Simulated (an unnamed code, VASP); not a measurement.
## CdS: VASP beside the unnamed code

The input INCAR:

```
ALGO = Normal
EDIFF = 1E-7
ENCUT = 520
GGA = PE
ISIF = 2
ISMEAR = 0
LASPH = True
LCHARG = False
LREAL = False
LWAVE = False
NBANDS = 26
NELM = 100
PREC = Accurate
SIGMA = 0.01
```

File KPOINTS:

```
k-points
0
Gamma
  6 6 4
```

File POSCAR:

```
CdS
1.0
    4.4763750697      0.0000000000      0.0000000000
   -2.2381875348      3.8766545272      0.0000000000
    0.0000000000      0.0000000000      5.8885364010
Cd S
2 2
Direct
    0.3333333333      0.6666666667      0.2500000000
    0.6666666667      0.3333333333      0.7500000000
    0.6666666667      0.3333333333      0.2500000000
    0.3333333333      0.6666666667      0.7500000000
```

Input for the unnamed code:

```yaml
crystal:
  lattice:
    - [4.4763750697, 0.0, 0.0]
    - [-2.2381875348, 3.8766545272, 0.0]
    - [0.0, 0.0, 5.888536401]
  atoms:
    - { symbol: Cd, position: [0.3333333333, 0.6666666667, 0.25] }
    - { symbol: Cd, position: [0.6666666667, 0.3333333333, 0.75] }
    - { symbol: S, position: [0.6666666667, 0.3333333333, 0.25] }
    - { symbol: S, position: [0.3333333333, 0.6666666667, 0.75] }
kpoints:
  mp_grid: { grid: [6, 6, 4] }
hamiltonian:
  xc: pbe
scf:
  occupations: { method: fixed }
  n_extra_bands: 5
output:
  forces: true
  stress: true
  eigenvalues: true
```

Alike in both runs: task single point; functional PBE; k mesh 6 × 6 × 4; no spin polarisation.

|  | VASP | unnamed code |
| --- | --- | --- |
| version | VASP 6.6.1 | unnamed code |
| potentials or method | VASP PAW PBE potentials, release 64 (Cd, S) | plane waves, PAW |
| plane-wave cutoff (eV) | 520 | 420 |
| occupations | gaussian, width 0.01 eV | fixed |
| valence electrons in the cell | 36 | 52 |

```csv
,VASP,unnamed code,unnamed code less VASP
gap on the k mesh at the Fermi level (eV),0.92,0.92,+0.003
pressure (GPa),-1.3,-1.6,-0.29
"traceless stress, the component that is largest in VASP (GPa)",0.23,0.32,+0.085
```

VASP's potentials hold 36 valence electrons a cell and the unnamed code's 52, so a difference there can come from the potentials and not from the codes.

Cost of the runs:

|  | VASP | unnamed code |
| --- | --- | --- |
| wall time | not given | 1.9 s |
| run on | 1 core | 2 threads |
| processor | Intel Xeon Platinum 8259CL (Skylake/Cascade Lake) | Arm Neoverse V1 |
| launch command | `mpirun -np 1 vasp_std > vasp.out` | `dft run input.yaml --threads 2 --pin off --max-ram 2764MiB --backend cpu --events-out ev --progress --plain --runs-dir out` |

Each run was timed once on a host shared with other jobs, which can slow it. A run may also have computed things that aren't shown. The unnamed code was a development build.
